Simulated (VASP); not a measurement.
A run of VASP 6.6.1 is set up as follows.

The input INCAR:

```
SYSTEM = Hg2SbI
PREC = Accurate ; ENCUT = 500
EDIFF = 1E-6 ; ISMEAR = 0
SIGMA = 0.15 ; LREAL = .FALSE.
LASPH = .TRUE. ; NELM = 120
ALGO = Normal ; ISIF = 2
LWAVE = .FALSE. ; LCHARG = .FALSE.
GGA = PE ; NBANDS = 26
GGA_COMPAT = .FALSE.
```

File KPOINTS:

```
regular mesh
0
G
  3 3 3
  0 0 0
```

Contents of POSCAR:

```
Hg2SbI
1.0
    6.6786727206      0.0000000000      0.0000000000
    0.0000000000      6.6786727206      0.0000000000
    0.0000000000      0.0000000000      2.9733338618
Hg Sb I
2 1 1
Direct
    0.5000000000      0.0000000000      0.0000000000
    0.0000000000      0.5000000000      0.0000000000
    0.5000000000      0.5000000000      0.5000000000
    0.0000000000      0.0000000000      0.0000000000
```

Potentials or basis: VASP PAW PBE potentials, release 64 (Hg, Sb, I).

Run with:

```sh
$ cat potpaw_PBE.64/Hg/POTCAR potpaw_PBE.64/Sb/POTCAR potpaw_PBE.64/I/POTCAR > POTCAR
$ mpirun -np 1 vasp_std > vasp.out
```

Task: Predict the pressure.

Result: 0.3 GPa.

Task: Estimate the band gap on the k mesh.

Result: 0.07 eV (least direct gap 0.44 eV).

Stress tensor (GPa, compression positive):
```
0.37 0.00 0.00
0.00 0.37 0.00
0.00 0.00 0.25
```

Caveat: the k points lie up to 0.70 Å⁻¹ apart; the smearing spreads over this small gap; spin-orbit coupling is left out, which moves the levels of the heavy elements. A k mesh can miss the band edges.

Time and hardware: the PBE single point behind this (4 atoms in its input) took 38 s (wall time) on one MPI rank of Intel Xeon 8481C. The host was shared with other jobs.
